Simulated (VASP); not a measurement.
## ZrH2: single point with PBEsol

The system is ZrH2.

```xyz
3
Lattice="0.0000 2.3818 2.3818 2.3818 0.0000 2.3818 2.3818 2.3818 0.0000" Properties=species:S:1:pos:R:3 pbc="T T T"
Zr    0.0000    0.0000    0.0000
H     1.1909    1.1909    1.1909
H     3.5727    3.5727    3.5727
```

```json
{
 "Program": "VASP 6.6.1",
 "Task": "single point",
 "Functional": "PBEsol",
 "Potentials or basis": "VASP PAW PBE potentials, release 64 (Zr_sv, H)",
 "Cutoff": "500 eV",
 "k mesh": "12 × 12 × 12",
 "Occupations": "gaussian, width 0.05 eV",
 "Spin": "no spin polarisation",
 "Dipole correction": "no",
 "Further INCAR settings": "ALGO = Normal; EDIFF = 1e-06; NBANDS = 14"
}
```

| Property | Result |
| --- | --- |
| Pressure | -0.1 GPa |
| Band gap on the k mesh | zero (bands 7 and 8 overlap by 0.61 eV) |

Levels at points of the mesh, in eV from the Fermi level:
| k point | band 4 | band 5 | band 6 | band 7 | band 8 | band 9 | band 10 | band 11 |
| --- | --- | --- | --- | --- | --- | --- | --- | --- |
| (0.00, 0.00, 0.00) | -26.84 | -9.73 | -1.28 | -0.35 | -0.35 | -0.35 | 2.35 | 2.35 |
| (0.50, 0.00, 0.00) | -26.94 | -7.54 | -4.41 | -0.22 | -0.22 | 3.77 | 3.77 | 4.68 |
| (0.50, 0.50, 0.00) | -27.09 | -6.67 | -4.49 | -3.48 | 3.96 | 4.02 | 4.02 | 6.82 |

Run time: 21 s on 1 thread of Intel Xeon 8481C, on a shared host, peak memory 0.17 GiB.

Caveat: the PAW data sets were made with another functional, which shifts forces and pressure a little.
